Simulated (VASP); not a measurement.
Here is a VASP 6.6.1 calculation.

The input INCAR:

```
ALGO     = Normal         # electronic algorithm
EDIFF    = 1E-7           # SCF threshold, eV
ENCUT    = 520            # plane-wave cutoff, eV
GGA      = PE             # functional
ISIF     = 2              # what is computed and relaxed
ISMEAR   = 0              # smearing method
LASPH    = True           # aspherical terms in the spheres
LCHARG   = True           # write CHGCAR
LELF     = True           # ELF
LREAL    = False          # projectors in reciprocal space
LVHAR    = True         
LWAVE    = False          # write WAVECAR
NBANDS   = 43             # bands
NELM     = 100            # most SCF steps
PREC     = Accurate       # precision mode
SIGMA    = 0.1            # smearing width, eV
```

Contents of KPOINTS:

```
k-points
0
Gamma
  4 4 4
```

The input POSCAR:

```
BiSe3
1.0
    6.0074722030      0.0000000000      0.0000000000
    0.0000000000      6.0074722030      0.0000000000
    0.0000000000      0.0000000000      5.9326732651
Bi Se
2 6
Direct
    0.0000000000      0.5000000000      0.5000000000
    0.5000000000      0.0000000000      0.5000000000
    0.8604202885      0.3604202885      0.0000000000
    0.1395797115      0.6395797115      0.0000000000
    0.3604202885      0.1395797115      0.0000000000
    0.6395797115      0.8604202885      0.0000000000
    0.5000000000      0.5000000000      0.5000000000
    0.0000000000      0.0000000000      0.5000000000
```

Potentials or basis: VASP PAW PBE potentials, release 64 (Bi_d, Se).

The run is started by

```bash
$ cat potpaw_PBE.64/Bi_d/POTCAR potpaw_PBE.64/Se/POTCAR > POTCAR
$ mpirun -np 1 vasp_std > vasp.out
```

Task: What does it give for the band gap on the k mesh?

Result: Zero (bands 33 and 34 overlap by 0.51 eV).

Task: Predict the pressure.

Result: 0.0 GPa.

Task: Estimate the largest force.

Result: 0.029 eV/Å.

Forces on the atoms (eV/Å):
```
Bi   0.000  0.000  0.000
Bi   0.000  0.000  0.000
Se  -0.021 -0.021  0.000
Se   0.021  0.021  0.000
Se  -0.021  0.021  0.000
Se   0.021 -0.021  0.000
Se   0.000  0.000  0.000
Se   0.000  0.000  0.000
```

Caveat: spin-orbit coupling is left out, which moves the levels of the heavy elements.

The PBE single point behind this (8 atoms in its input) took 5.4 min of wall time on one MPI rank of Intel Xeon 8259CL. The host was shared, so the time is rough.
